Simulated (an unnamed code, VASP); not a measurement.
# Two plane-wave programs on RbCd

INCAR

```
SYSTEM = RbCd
  PREC = Accurate
  ENCUT = 600
  EDIFF = 1E-7
  ISMEAR = 0
  SIGMA = 0.1
  LREAL = .FALSE.
  LASPH = .TRUE.
  NELM = 60
  ALGO = Fast
  ISIF = 3
  LWAVE = .FALSE.
  LCHARG = .FALSE.
  GGA = PE
  IBRION = 2
  NSW = 100
  EDIFFG = -0.01
```

The input KPOINTS:

```
regular mesh
0
G
  12 12 12
  0 0 0
```

POSCAR

```
RbCd
1.0
    4.5496686870      0.0000000000      0.0000000000
    0.0000000000      4.5496686870      0.0000000000
    0.0000000000      0.0000000000      4.5496686870
Rb Cd
1 1
Direct
    0.5000000000      0.5000000000      0.5000000000
    0.0000000000      0.0000000000      0.0000000000
```

Input for the unnamed code:

```yaml
crystal:
  lattice:
    - [4.549668687, 0.0, 0.0]
    - [0.0, 4.549668687, 0.0]
    - [0.0, 0.0, 4.549668687]
  atoms:
    - { symbol: Rb, position: [0.5, 0.5, 0.5] }
    - { symbol: Cd, position: [0.0, 0.0, 0.0] }
basis:
  ecutwfc: 420
kpoints:
  mp_grid: { grid: [12, 12, 12] }
hamiltonian:
  xc: pbe
scf:
  occupations: { method: gaussian, width: 0.1 }
output:
  forces: true
  stress: true
  eigenvalues: true
  write_density: true
  write_potential: true
  elf: true
  volumetric_format: npy
relax:
  adjacent_minimum: "off"
  f_tol: 0.01
  max_steps: 80
  cell: { stress_tol: 0.05 }
```

Change from the starting cell: species swapped into the TmRh type (Pm-3m, No. 221).

Alike in both runs: task relaxation of cell and atoms; functional PBE; k mesh 12 × 12 × 12; occupations gaussian, width 0.1 eV; no spin polarisation.

|  | VASP | unnamed code |
| --- | --- | --- |
| version | VASP 6.6.1 | unnamed code |
| potentials or method | VASP PAW PBE potentials, release 64 (Rb_sv, Cd) | scalar-relativistic, plane waves, PAW |
| plane-wave cutoff (eV) | 600 | 420 |
| valence electrons in the cell | 21 | 29 |

```csv
,VASP,unnamed code,unnamed code less VASP
"gap on the k mesh at the Fermi level, each at its own relaxed structure (eV)",none,none,-
relaxed volume (Å³/atom),47.09,47.09,0.000
relaxed length of the cell vector where the two differ most in proportion (Å),4.550,4.550,0.0000
```

A gap of «none» marks a metal or a gap that the smearing closes. VASP's potentials hold 21 valence electrons a cell and the unnamed code's 29, so a difference there can come from the potentials and not from the codes.

Noted on VASP's run: the relaxation stopped at its first step, so nothing moved.

Time and hardware:

|  | unnamed code | VASP |
| --- | --- | --- |
| wall time | 14 s | not given |
| run on | 1 thread | 1 core |
| processor | Arm Neoverse V2 | Intel Xeon Platinum 8375C (Ice Lake) |
| launch command | `dft run input.yaml --threads 1 --pin off --max-ram 2048MiB --backend cpu --events-out ev --progress --plain --runs-dir out` | `mpirun -np 1 vasp_std > vasp.out` |

Each run was timed once on a host shared with other jobs, which can slow it. The unnamed code's time covers its whole relaxation, of 2 steps. The unnamed code was a development build. These times show the scale of the cost.
